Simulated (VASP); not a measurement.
Set up this calculation in VASP 6.6.1, as the native input.

```yaml
Task: single point
Functional: r2SCAN
Potentials_or_basis: VASP PAW PBE potentials, release 64 (Rb_sv, Cl)
Cutoff: 550 eV
k_mesh: 4 × 4 × 4
Occupations: gaussian, width 0.01 eV
Spin: no spin polarisation
Dipole_correction: no
Further_INCAR_settings: ALGO = Normal; EDIFF = 1e-06; NBANDS = 15
```

Crystal: RbCl.

```xyz
2
Lattice="0.0000 3.3057 3.3057 3.3057 0.0000 3.3057 3.3057 3.3057 0.0000" Properties=species:S:1:pos:R:3 pbc="T T T"
Rb    0.0000    0.0000    0.0000
Cl    3.3057    3.3057    3.3057
```

The input as run:

POSCAR

```
RbCl
1.0
    0.0000000000      3.3057264139      3.3057264139
    3.3057264139      0.0000000000      3.3057264139
    3.3057264139      3.3057264139      0.0000000000
Rb Cl
1 1
Direct
    0.0000000000      0.0000000000      0.0000000000
    0.5000000000      0.5000000000      0.5000000000
```

INCAR.step1

```
SYSTEM = RbCl
PREC = Accurate ; ENCUT = 550
ISMEAR = 0 ; SIGMA = 0.01
LREAL = .FALSE. ; LASPH = .TRUE.
NELM = 120 ; NBANDS = 15
GGA = PE ; ALGO = Normal
EDIFF = 1E-5 ; LWAVE = .TRUE.
LCHARG = .FALSE. ; GGA_COMPAT = .FALSE.
```

INCAR.step2

```
SYSTEM = RbCl
PREC = Accurate ; ENCUT = 550
EDIFF = 1E-6 ; ISMEAR = 0
SIGMA = 0.01 ; LREAL = .FALSE.
LASPH = .TRUE. ; NELM = 120
ALGO = Normal ; ISIF = 2
LWAVE = .FALSE. ; LCHARG = .TRUE.
METAGGA = R2SCAN ; LMIXTAU = .TRUE.
LELF = .TRUE. ; LVHAR = .TRUE.
NBANDS = 15 ; ISTART = 1
GGA_COMPAT = .FALSE.
```

KPOINTS

```
Automatic mesh
0
G
  4 4 4
  0 0 0
```

Potentials or basis: VASP PAW PBE potentials, release 64 (Rb_sv, Cl).

The run is started by

```sh
$ cat potpaw_PBE.64/Rb_sv/POTCAR potpaw_PBE.64/Cl/POTCAR > POTCAR
$ cp INCAR.step1 INCAR
$ mpirun -np 1 vasp_std > vasp.out
$ cp INCAR.step2 INCAR
$ mpirun -np 1 vasp_std > vasp.out
```

It gave:

* Pressure: 0.0 GPa
* Band gap on the k mesh: 5.56 eV

Caveat: the PAW data sets were made with another functional, which shifts forces and pressure a little.

Run time: 47 s on 1 thread of Intel Xeon 8259CL, on a shared host, peak memory 0.21 GiB.
